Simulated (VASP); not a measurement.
# PbS in VASP: notebook, part 2 of 2

VASP 6.6.1. Earlier steps stand in the parts before.

### 4 Electric field gradients, PBEsol (equal xx and yy strain of -2 %)

Input file INCAR:

```
SYSTEM = PbS
PREC = Accurate
ENCUT = 520
EDIFF = 1E-8
ISMEAR = -1
SIGMA = 0.01
LREAL = .FALSE.
LASPH = .TRUE.
NELM = 80
ALGO = Normal
ISIF = 2
LWAVE = .FALSE.
LCHARG = .FALSE.
GGA = PS
LEFG = .TRUE.
NBANDS = 28
```

Input file KPOINTS:

```
Automatic mesh
0
G
  7 7 3
  0 0 0
```

Input file POSCAR:

```
PbS
1.0
    2.8816900000     -2.8420000000      0.0000000000
    2.8816900000      2.8420000000      0.0000000000
   -1.0584490000      0.0000000000     11.7092900000
Pb S
2 2
Direct
    0.7756000000      0.7756000000      0.6363800000
    0.2244000000      0.2244000000      0.3636200000
    0.2684000000      0.2684000000      0.5986000000
    0.7316000000      0.7316000000      0.4014000000
```

Potentials or basis: VASP PAW PBE potentials, release 64 (Pb_d, S).

The run is started by

```bash
> cat potpaw_PBE.64/Pb_d/POTCAR potpaw_PBE.64/S/POTCAR > POTCAR
> mpirun -np 1 vasp_std > vasp.out
```

OUTCAR:

```text
SYSTEM = PbS
   PREC = Accurate
   ENCUT = 520
   EDIFF = 1E-8
   ISMEAR = -1
   LREAL = .FALSE.
   LASPH = .TRUE.
   NELM = 80
   ISIF = 2
   GGA = PS

 ion  position               nearest neighbor table
   1  0.776  0.776  0.636-   4 2.75   3 2.88   3 2.88   3 2.91   3 2.92
   2  0.224  0.224  0.364-   3 2.75   4 2.88   4 2.88   4 2.91   4 2.92
   3  0.268  0.268  0.599-   2 2.75   1 2.88   1 2.88   1 2.91   1 2.92
   4  0.732  0.732  0.401-   1 2.75   2 2.88   2 2.88   2 2.91   2 2.92

  LATTYP: Found a base centered monoclinic cell.
 ALAT       =     5.7633800000
 B/A-ratio  =     0.9862268322
 C/A-ratio  =     2.0399542227
 COS(beta)  =    -0.0900268926

  Lattice vectors:

 A1 = (   2.8816900000,  -2.8420000000,   0.0000000000)
 A2 = (   2.8816900000,   2.8420000000,   0.0000000000)
 A3 = (  -1.0584490000,   0.0000000000,  11.7092900000)

Analysis of symmetry for initial positions (statically):
=====================================================================
 Subroutine PRICEL returns:
 Original cell was already a primitive cell.

 Routine SETGRP: Setting up the symmetry group for a
 base centered monoclinic supercell.

 Subroutine GETGRP returns: Found  4 space group operations
 (whereof  4 operations were pure point group operations)
 out of a pool of  4 trial point group operations.

The static configuration has the point symmetry C_2h.

Analysis of symmetry for dynamics (positions and initial velocities):
[... 911 lines left out ...]
     27       6.1054      0.00000
     28       7.5116      0.00000

 [... further k-points ...]

------------------------ aborting loop because EDIFF is reached ----------------------------------------

  FORCE on cell =-STRESS in cart. coord.  units (eV):
  Direction    XX          YY          ZZ          XY          YZ          ZX
  --------------------------------------------------------------------------------------
  -------------------------------------------------------------------------------------
  Total        0.7371560      2.0341202     -2.0286585      0.0000000      0.0000000     -0.0121633
  in kB        6.1579772     16.9924229    -16.9467973      0.0000000      0.0000000     -0.1016087
  external PRESSURE =       2.0678676 kB  Pullay stress =       0.0000000 kB

 VOLUME and BASIS-vectors are now :
 -----------------------------------------------------------------------------
  energy-cutoff  :      520.00
  volume of cell :      191.79
      direct lattice vectors                 reciprocal lattice vectors
     2.881690000 -2.842000000  0.000000000     0.173509295 -0.175932442  0.015684191
     2.881690000  2.842000000  0.000000000     0.173509295  0.175932442  0.015684191
    -1.058449000  0.000000000 11.709290000     0.000000000  0.000000000  0.085402275

 POSITION                                       TOTAL-FORCE (eV/Angst)
 -----------------------------------------------------------------------------------
      3.79650      0.00000      7.45156        -0.001877      0.000000     -0.457546
      0.90843      0.00000      4.25773         0.001877      0.000000      0.457546
      0.91330      0.00000      7.00918        -0.002805      0.000000     -0.224340
      3.79163      0.00000      4.70011         0.002805      0.000000      0.224340
 -----------------------------------------------------------------------------------
    total drift:                               -0.000000     -0.000000      0.000000

  FREE ENERGIE OF THE ION-ELECTRON SYSTEM (eV)
  ---------------------------------------------------
  free  energy   TOTEN  =       -18.4043235705 eV

  energy  without entropy=      -18.4043235705  energy(sigma->0) =      -18.40432357

 Electric field gradients (V/A^2)
---------------------------------------------------------------------
 ion       V_xx      V_yy      V_zz      V_xy      V_xz      V_yz
---------------------------------------------------------------------
   1      64.507     4.185   -68.692    -0.000     0.609     0.000
   2      64.507     4.185   -68.692     0.000     0.609     0.000
   3       3.422     0.988    -4.410    -0.000     0.216     0.000
   4       3.422     0.988    -4.410    -0.000     0.216     0.000
---------------------------------------------------------------------

 Electric field gradients after diagonalization (V/A^2)
 (convention: |V_zz| > |V_xx| > |V_yy|)
----------------------------------------------------------------------
 ion       V_xx      V_yy      V_zz     asymmetry (V_yy - V_xx)/ V_zz
----------------------------------------------------------------------
   1      64.509     4.185   -68.694       0.878
   2      64.509     4.185   -68.694       0.878
   3       3.428     0.988    -4.416       0.553
   4       3.428     0.988    -4.416       0.553
----------------------------------------------------------------------

           NMR quadrupolar parameters

 Cq : quadrupolar parameter    Cq=e*Q*V_zz/h
 eta: asymmetry parameters     (V_yy - V_xx)/ V_zz
 Q  : nuclear electric quadrupole moment in mb (millibarn)
----------------------------------------------------------------------
 ion       Cq(MHz)       eta       Q (mb)
----------------------------------------------------------------------
   1      -0.166       0.878       1.000
   2      -0.166       0.878       1.000
   3      -0.011       0.553       1.000
   4      -0.011       0.553       1.000
----------------------------------------------------------------------
```

Run time: 2 min. Hardware: 1 thread of AMD EPYC 9R45 (Zen 5), shared host; peak memory 0.35 GiB.

What came out:

```
Free energy                             : -18.4043 eV
Largest force                           : 0.458 eV/Å
Band gap on the k mesh                  : 1.08 eV (least direct gap 1.09 eV)
Largest electric field gradient by atom : Pb -68.7; S -4.4 V/Å²
```

Forces in eV/Å, atoms in the order of the input:
```
Pb  -0.002  0.000 -0.458
Pb   0.002  0.000  0.458
S   -0.003  0.000 -0.224
S    0.003  0.000  0.224
```

Electric field gradients, principal values (V/Å²):
```csv
atom,least,middle,greatest (by size)
1 Pb,4.185,64.509,-68.694
2 Pb,4.185,64.509,-68.694
3 S,0.988,3.428,-4.416
4 S,0.988,3.428,-4.416
```

Caveat: the cell differs from its parent crystal (equal xx and yy strain of -2 %); there is no dipole correction, which matters where the two faces differ; without QUAD_EFG the Cq values of the log hold for a quadrupole moment of 1 mb, not for the nuclei; the PAW data sets were made with another functional, which shifts forces and pressure a little; spin-orbit coupling is left out, which moves the levels of the heavy elements.

### 5 Summary

| task | cell | k mesh for the DOS | occupations for the DOS | gap on the mesh (eV) | largest force (eV/Å) |
| --- | --- | --- | --- | --- | --- |
| electric field gradients | a = 4.130, b = 4.130, c = 11.759 Å, angles 93.7, 93.7, 89.2°, 4 atoms | - | - | 1.28 | 0.67 |
| single point | a = 4.130, b = 4.130, c = 11.759 Å, angles 93.7, 93.7, 89.2°, 4 atoms | 11 × 11 × 5 | tetrahedron | - | - |
| electric field gradients | a = 4.047, b = 4.047, c = 11.757 Å, angles 93.7, 93.7, 89.2°, 4 atoms | - | - | 1.08 | 0.46 |

Alike in all rows: level PBEsol; potentials or basis VASP PAW PBE potentials, release 64 (Pb_d, S); no spin polarisation; k mesh 7 × 7 × 3; cutoff (eV) 520; smearing fermi-dirac 0.01 eV.

Caveats: there is no dipole correction, which matters where the two faces differ; the PAW data sets were made with another functional, which shifts forces and pressure a little; spin-orbit coupling is left out, which moves the levels of the heavy elements.

Total energies depend on the potentials used, so only differences within one code and one set of settings carry meaning.
